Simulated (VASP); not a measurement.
# BeCd2S3 (Cmmm) in VASP: single point with PBE

Aim: the single point of BeCd2S3 with PBE.

All numbers are computed with VASP 6.6.1; they aren't measurements. Logs are shortened: lines on timing, memory, paths and dates and some standing lists are left out, and cuts for length are marked.

**1. The cell of the first run**

It takes space group Cmmm (No. 65, orthorhombic). The conventional cell has a = 3.489 Å, b = 24.061 Å, c = 3.536 Å, α = 90.00°, β = 90.00°, γ = 90.00°. Be (site symmetry mmm) has 4 S at 2.48 Å within 3.3 Å. Cd (site symmetry m2m) has 4 S at 2.51 Å within 3.3 Å. S (site symmetry mmm) has 4 Be at 2.48 Å within 3.3 Å. Within 3.3 Å of S (site symmetry m2m) lie 4 Cd at 2.51 Å.

The cell was generated, and may not be a known phase.

**2. Single point, PBE**

The input, INCAR:

```
SYSTEM = BeCd2S3
  ALGO = Normal
  EDIFF = 1E-6
  ENCUT = 630
  GGA = PE
  GGA_COMPAT = .FALSE.
  ISIF = 2
  ISMEAR = 0
  LASPH = .TRUE.
  LCHARG = .FALSE.
  LREAL = .FALSE.
  LWAVE = .FALSE.
  NBANDS = 39
  NELM = 120
  PREC = Accurate
  SIGMA = 0.1
```

The input, KPOINTS:

```
k-points
0
G
  6 6 6
  0 0 0
```

The input, POSCAR:

```
BeCd2S3
1.0
    1.7444463422    -12.0304185117      0.0000000000
    1.7444463422     12.0304185117      0.0000000000
    0.0000000000      0.0000000000      3.5357092450
Be Cd S
1 2 3
Direct
    0.0000000000      0.0000000000      0.0000000000
    0.1445041774      0.8554958226      0.5000000000
    0.8554958226      0.1445041774      0.5000000000
    0.5000000000      0.5000000000      0.5000000000
    0.3392479461      0.6607520539      0.0000000000
    0.6607520539      0.3392479461      0.0000000000
```

Potentials or basis: VASP PAW PBE potentials, release 64 (Be, Cd_sv_GW, S).

Started as:

```console
$ cat potpaw_PBE.64/Be/POTCAR potpaw_PBE.64/Cd_sv_GW/POTCAR potpaw_PBE.64/S/POTCAR > POTCAR
$ mpirun -np 1 vasp_std > vasp.out
```

OUTCAR:

```text
SYSTEM = BeCd2S3
   EDIFF = 1E-6
   ENCUT = 630
   GGA = PE
   ISIF = 2
   ISMEAR = 0
   LASPH = .TRUE.
   LREAL = .FALSE.
   NELM = 120
   PREC = Accurate

 ion  position               nearest neighbor table
   1  0.000  0.000  0.000-   4 2.48   4 2.48   4 2.48   4 2.48
   2  0.145  0.855  0.500-   6 2.51   6 2.51   6 2.51   6 2.51
   3  0.855  0.145  0.500-   5 2.51   5 2.51   5 2.51   5 2.51
   4  0.500  0.500  0.500-   1 2.48   1 2.48   1 2.48   1 2.48
   5  0.339  0.661  0.000-   3 2.51   3 2.51   3 2.51   3 2.51
   6  0.661  0.339  0.000-   2 2.51   2 2.51   2 2.51   2 2.51

  LATTYP: Found a base centered orthorhombic cell.
 ALAT       =     3.4888926844
 B/A-ratio  =     6.8964107526
 C/A-ratio  =     1.0134187448

  Lattice vectors:

 A1 = (   1.7444463422, -12.0304185117,   0.0000000000)
 A2 = (   1.7444463422,  12.0304185117,   0.0000000000)
 A3 = (   0.0000000000,   0.0000000000,   3.5357092450)

Analysis of symmetry for initial positions (statically):
=====================================================================
 Subroutine PRICEL returns:
 Original cell was already a primitive cell.

 Routine SETGRP: Setting up the symmetry group for a
 base centered orthorhombic supercell.

 Subroutine GETGRP returns: Found  8 space group operations
 (whereof  8 operations were pure point group operations)
 out of a pool of  8 trial point group operations.

The static configuration has the point symmetry D_2h.

Analysis of symmetry for dynamics (positions and initial velocities):
=====================================================================
 Subroutine PRICEL returns:
 Original cell was already a primitive cell.

 Routine SETGRP: Setting up the symmetry group for a
 base centered orthorhombic supercell.

 Subroutine GETGRP returns: Found  8 space group operations
 (whereof  8 operations were pure point group operations)
 out of a pool of  8 trial point group operations.

The dynamic configuration has the point symmetry D_2h.

 Subroutine INISYM returns: Found  8 space group operations
 (whereof  8 operations are pure point group operations),
 and found     1 'primitive' translations

----------------------------------------------------------------------------------------

                                     Primitive cell

  volume of cell :     148.4038

  direct lattice vectors                    reciprocal lattice vectors
     1.744446342-12.030418512  0.000000000     0.286623892 -0.041561314  0.000000000
     1.744446342 12.030418512  0.000000000     0.286623892  0.041561314  0.000000000
     0.000000000  0.000000000  3.535709245     0.000000000  0.000000000  0.282828686

  length of vectors
    12.156235544 12.156235544  3.535709245     0.289621474  0.289621474  0.282828686

  position of ions in fractional coordinates (direct lattice)
     0.000000000  0.000000000  0.000000000
     0.144504177  0.855495823  0.500000000
     0.855495823  0.144504177  0.500000000
     0.500000000  0.500000000  0.500000000
     0.339247946  0.660752054  0.000000000
     0.660752054  0.339247946  0.000000000

  ion indices of the primitive-cell ions
   primitive index   ion index
                 1           1
                 2           2
                 3           3
                 4           4
                 5           5
                 6           6

----------------------------------------------------------------------------------------

 KPOINTS: k-points

Automatic generation of k-mesh.
 Grid dimensions read from file:
 generate k-points for:    6    6    6

 Generating k-lattice:

  Cartesian coordinates                     Fractional coordinates (reciprocal lattice)
     0.047770649 -0.006926886  0.000000000     0.166666667  0.000000000  0.000000000
     0.047770649  0.006926886  0.000000000     0.000000000  0.166666667  0.000000000
     0.000000000  0.000000000  0.047138114     0.000000000  0.000000000  0.166666667

  Length of vectors
     0.048270246  0.048270246  0.047138114

  Shift w.r.t. Gamma in fractional coordinates (k-lattice)
     0.000000000  0.000000000  0.000000000

 Subroutine IBZKPT returns following result:
 ===========================================

 Found     52 irreducible k-points:

 Following reciprocal coordinates:
            Coordinates               Weight
  0.000000  0.000000  0.000000      1.000000
  0.166667 -0.000000  0.000000      4.000000
  0.333333  0.000000  0.000000      4.000000
  0.500000  0.000000  0.000000      2.000000
  0.166667  0.166667  0.000000      2.000000
  0.333333  0.166667  0.000000      4.000000
[... 16 lines left out ...]
  0.333333  0.333333  0.166667      4.000000
  0.500000  0.333333  0.166667      8.000000
 [... further k-points ...]
   k-points           NKPTS =     52   k-points in BZ     NKDIM =     52   number of bands    NBANDS=     39
   number of dos      NEDOS =    301   number of ions     NIONS =      6
   total plane-waves  NPLWV = 300000
   dimension x,y,z NGX =   100 NGY =  100 NGZ =   30
   dimension x,y,z NGXF=   200 NGYF=  200 NGZF=   60
   ions per type =               1   2   3
   NGX,Y,Z   is equivalent  to a cutoff of  13.68, 13.68, 14.11 a.u.
   NGXF,Y,Z  is equivalent  to a cutoff of  27.35, 27.35, 28.21 a.u.
 SYSTEM =  BeCd2S3
   PREC   = accura    normal or accurate (medium, high low for compatibility)
   ISTART =      0    job   : 0-new  1-cont  2-samecut
   ICHARG =      2    charge: 1-file 2-atom 10-const
   ISPIN  =      1    spin polarized calculation?
   LNONCOLLINEAR =      F non collinear calculations
   LSORBIT =      F    spin-orbit coupling
   LASPH  =      T    aspherical Exc in radial PAW
   ENCUT  =  630.0 eV  46.30 Ry    6.80 a.u.  24.88 24.88  7.24*2*pi/ulx,y,z
   NELM   =    120;   NELMIN=  2; NELMDL= -5     # of ELM steps
   EDIFF  = 0.1E-05   stopping-criterion for ELM
   LREAL  =      F    real-space projection
   EDIFFG = 0.1E-04   stopping-criterion for IOM
   NSW    =      0    number of steps for IOM
   IBRION =     -1    ionic relax: 0-MD 1-quasi-New 2-CG
   NFREE  =      0    steps in history (QN), initial steepest desc. (CG)
   ISIF   =      2    stress and relaxation
   ISYM   =      2    0-nonsym 1-usesym 2-fastsym
   POTIM  = 0.5000    time-step for ionic-motion
   TEBEG  =    0.0;   TEEND  =   0.0 temperature during run
   PSTRESS=    0.0 pullay stress
   NELECT =      60.0000    total number of electrons
   NUPDOWN=      -1.0000    fix difference up-down
   EMIN   =  10.00;   EMAX   =-10.00  energy-range for DOS
   EFERMI =   0.00;   METHOD = LEGACY
   ISMEAR =     0;   SIGMA  =   0.10  broadening in eV -4-tet -1-fermi 0-gaus
   EFERMI_NEDOS =   21; number of points for ismear=-14 and -15
   IALGO  =     38    algorithm
   IMIX   =      4    mixing-type and parameters
     AMIX     =   0.40;   BMIX     =  1.00
     AMIX_MAG =   1.60;   BMIX_MAG =  1.00
  volume/ion in A,a.u.               =      24.73       166.91
  Fermi-wavevector in a.u.,A,eV,Ry     =   1.210534  2.287577 19.937872  1.465392
  Thomas-Fermi vector in A             =   2.346078
   LORBIT       =      0    0 simple, 1 ext, 2 COOP (PROOUT), +10 PAW based schemes
   GGA     = PE    functional components
   LHFCALC =     F    Hartree Fock is set to
   AEXX    =    0.0000 exact exchange contribution
   IVDW    =     0    specifies the selected vdW correction
   LEPSILON=     F    determine dielectric tensor
   LRPA    =     F    only Hartree local field effects (RPA)
 non-spin polarized calculation
 Gauss-broadening in eV      SIGMA  =   0.10
  energy-cutoff  :      630.00
  volume of cell :      148.40
 maximum number of plane-waves:      5357
   NGX = 49   NGY = 49   NGZ = 15

 number of electron      59.9999996 magnetization

 Free energy of the ion-electron system (eV)
  ---------------------------------------------------
  ext. energy  EPLUGINS =         0.00000000
  ---------------------------------------------------
  free energy    TOTEN  =       -17.96765105 eV

  energy without entropy =      -17.96183507  energy(sigma->0) =      -17.96474306

 E-fermi :   2.8338     XC(G=0):  -8.6885

 val. band max:        2.7012687073   @ k =   0.0000   0.0000   0.3333
 cond. band min:       2.8469503039   @ k =   0.5000   0.0000   0.3333
 fundamental gap:      0.1456815966
 Fermi energy:         2.8338344587

 k-point     1 :       0.0000    0.0000    0.0000
  band No.  band energies     occupation
      1     -99.5077      2.00000
      2     -99.5077      2.00000
      3     -60.6346      2.00000
      4     -60.6346      2.00000
      5     -60.5367      2.00000
      6     -60.5367      2.00000
[... 31 lines left out ...]
     38       9.4441      0.00000
     39      10.3487      0.00000

 k-point     2 :       0.1667   -0.0000    0.0000
  band No.  band energies     occupation
      1     -99.5077      2.00000
      2     -99.5077      2.00000
      3     -60.6346      2.00000
      4     -60.6346      2.00000
      5     -60.5367      2.00000
      6     -60.5366      2.00000
[... 31 lines left out ...]
     38       9.2688      0.00000
     39       9.5516      0.00000

 k-point     3 :       0.3333    0.0000    0.0000
  band No.  band energies     occupation
      1     -99.5076      2.00000
      2     -99.5076      2.00000
      3     -60.6345      2.00000
      4     -60.6344      2.00000
      5     -60.5389      2.00000
      6     -60.5389      2.00000
[... 31 lines left out ...]
     38       8.9177      0.00000
     39       9.6410      0.00000

 k-point     4 :       0.5000    0.0000    0.0000
  band No.  band energies     occupation
      1     -99.5076      2.00000
      2     -99.5076      2.00000
      3     -60.6344      2.00000
      4     -60.6344      2.00000
      5     -60.5400      2.00000
      6     -60.5399      2.00000
[... 31 lines left out ...]
     38       8.3439      0.00000
     39       9.4799      0.00000
[... 754 lines left out ...]
     38       9.3438      0.00000
     39       9.4819      0.00000

 k-point    23 :       0.3333    0.3333    0.1667
  band No.  band energies     occupation
      1     -99.5076      2.00000
      2     -99.5076      2.00000
      3     -60.6344      2.00000
      4     -60.6344      2.00000
      5     -60.5388      2.00000
      6     -60.5388      2.00000
[... 31 lines left out ...]
     38       9.2673      0.00000
     39       9.2930      0.00000

 k-point    24 :       0.5000    0.3333    0.1667
  band No.  band energies     occupation
      1     -99.5077      2.00000
      2     -99.5077      2.00000
      3     -60.6345      2.00000
      4     -60.6345      2.00000
      5     -60.5376      2.00000
      6     -60.5375      2.00000
[... 31 lines left out ...]
     38       9.8465      0.00000
     39      10.0244      0.00000

 [... further k-points ...]

------------------------ aborting loop because EDIFF is reached ----------------------------------------

  FORCE on cell =-STRESS in cart. coord.  units (eV):
  Direction    XX          YY          ZZ          XY          YZ          ZX
  --------------------------------------------------------------------------------------
  -------------------------------------------------------------------------------------
  Total       -0.0372548      0.0150094     -0.0156143     -0.0000000      0.0000000      0.0000000
  in kB       -0.4022053      0.1620423     -0.1685734     -0.0000000      0.0000000      0.0000000
  external PRESSURE =      -0.1362454 kB  Pullay stress =       0.0000000 kB

 VOLUME and BASIS-vectors are now :
 -----------------------------------------------------------------------------
  energy-cutoff  :      630.00
  volume of cell :      148.40
      direct lattice vectors                 reciprocal lattice vectors
     1.744446342-12.030418512  0.000000000     0.286623892 -0.041561314  0.000000000
     1.744446342 12.030418512  0.000000000     0.286623892  0.041561314  0.000000000
     0.000000000  0.000000000  3.535709245     0.000000000  0.000000000  0.282828686

 POSITION                                       TOTAL-FORCE (eV/Angst)
 -----------------------------------------------------------------------------------
      0.00000      0.00000      0.00000        -0.000000      0.000000     -0.000000
      1.74445      8.55353      1.76785        -0.000000     -0.007159      0.000000
      1.74445     -8.55353      1.76785        -0.000000      0.007159     -0.000000
      1.74445      0.00000      1.76785         0.000000     -0.000000     -0.000000
      1.74445      3.86783      0.00000        -0.000000      0.001582     -0.000000
      1.74445     -3.86783      0.00000        -0.000000     -0.001582     -0.000000
 -----------------------------------------------------------------------------------
    total drift:                               -0.000000     -0.000000     -0.000000

  FREE ENERGIE OF THE ION-ELECTRON SYSTEM (eV)
  ---------------------------------------------------
  free  energy   TOTEN  =       -17.9676510510 eV

  energy  without entropy=      -17.9618350669  energy(sigma->0) =      -17.96474306
```

Wall time 49 min (1 thread of AMD EPYC, shared host); peak memory 0.81 GiB.

What came out:

- Free energy: -17.9677 eV
- Pressure: 0.0 GPa
- Largest force: 0.007 eV/Å
- Band gap on the k mesh: zero (bands 30 and 31 overlap by 1.17 eV)

Forces on the atoms (eV/Å):
```
Be   0.000  0.000  0.000
Cd   0.000 -0.007  0.000
Cd   0.000  0.007  0.000
S    0.000  0.000  0.000
S    0.000  0.002  0.000
S    0.000 -0.002  0.000
```

Levels at points of the mesh, in eV from the Fermi level:
| k point | band 26 | band 27 | band 28 | band 29 | band 30 | band 31 | band 32 | band 33 | band 34 | band 35 |
| --- | --- | --- | --- | --- | --- | --- | --- | --- | --- | --- |
| (0.00, 0.00, 0.00) | -1.77 | -1.76 | -1.76 | -1.62 | -1.58 | 0.44 | 1.39 | 1.65 | 4.21 | 4.86 |
| (0.50, 0.00, 0.00) | -1.41 | -1.07 | -0.99 | 0.41 | 0.41 | 0.72 | 2.48 | 3.34 | 3.37 | 4.41 |
| (0.50, 0.50, 0.00) | -2.03 | -1.78 | -1.74 | -1.60 | -1.60 | 0.62 | 1.30 | 1.64 | 4.20 | 4.87 |
| (0.00, 0.00, 0.50) | -1.58 | -1.37 | -0.92 | 0.45 | 0.47 | 1.76 | 2.08 | 3.44 | 3.59 | 3.59 |
| (0.50, 0.00, 0.50) | -4.27 | -4.24 | -1.23 | -0.98 | -0.94 | -0.70 | -0.24 | -0.13 | 3.12 | 4.56 |
| (0.50, 0.50, 0.50) | -1.68 | -1.24 | -0.92 | 0.45 | 0.47 | 1.67 | 2.41 | 2.91 | 3.59 | 3.68 |

The gap in the log of VASP goes by the Fermi energy; the results here count the filled bands.